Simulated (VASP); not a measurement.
# Ho: single point with r2SCAN

Crystal: Ho.

```
Ho
1.0
    -1.99052    1.99052    1.99052
     1.99052   -1.99052    1.99052
     1.99052    1.99052   -1.99052
Ho
1
Direct
  0.00000 0.00000 0.00000
```

This isn't the form of Ho at room conditions, which is hcp.

* Program: VASP 6.6.1
* Task: single point
* Functional: r2SCAN
* Potentials or basis: VASP PAW PBE potentials, release 64 (Ho)
* Cutoff: 800 eV
* k mesh: 5 × 5 × 5
* Occupations: fermi-dirac, width 0.1 eV
* Spin: collinear spin, ferromagnetic start
* Starting moments: [5.2] μB
* Dipole correction: no
* Further INCAR settings: ALGO = Normal; EDIFF = 1e-06; NBANDS = 20

The pressure is 2.0 GPa and the net moment is 4.38 μB per cell. The site moments are Ho +3.94 μB and the valence electrons inside the program's atomic spheres are Ho 18.40.

Levels at points of the mesh, in eV from the Fermi level:
Spin up:
| k point | band 10 | band 11 | band 12 | band 13 | band 14 | band 15 |
| --- | --- | --- | --- | --- | --- | --- |
| (0.00, 0.00, 0.00) | -4.29 | -4.29 | -4.29 | 2.03 | 2.03 | 2.03 |
Spin down:
```tsv
k point	band 5	band 6	band 7	band 8	band 9	band 10	band 11	band 12
(0.00, 0.00, 0.00)	-5.04	-2.60	-2.60	-2.60	0.38	0.39	0.39	1.65
```

It took 2.3 min on 1 thread of Intel(R) Xeon(R) Processor (Emerald Rapids), with other jobs on the host, peak memory 0.24 GiB.

Caveat: the k points lie up to 0.45 Å⁻¹ apart; the magnetic or orbital state may not be the lowest; the PAW data sets were made with another functional, which shifts forces and pressure a little; spin-orbit coupling is left out, which moves the levels of the heavy elements; semilocal functionals describe open f shells poorly, which spoils levels, moments and volumes. The state reached can hang on the start; a lower one may exist.
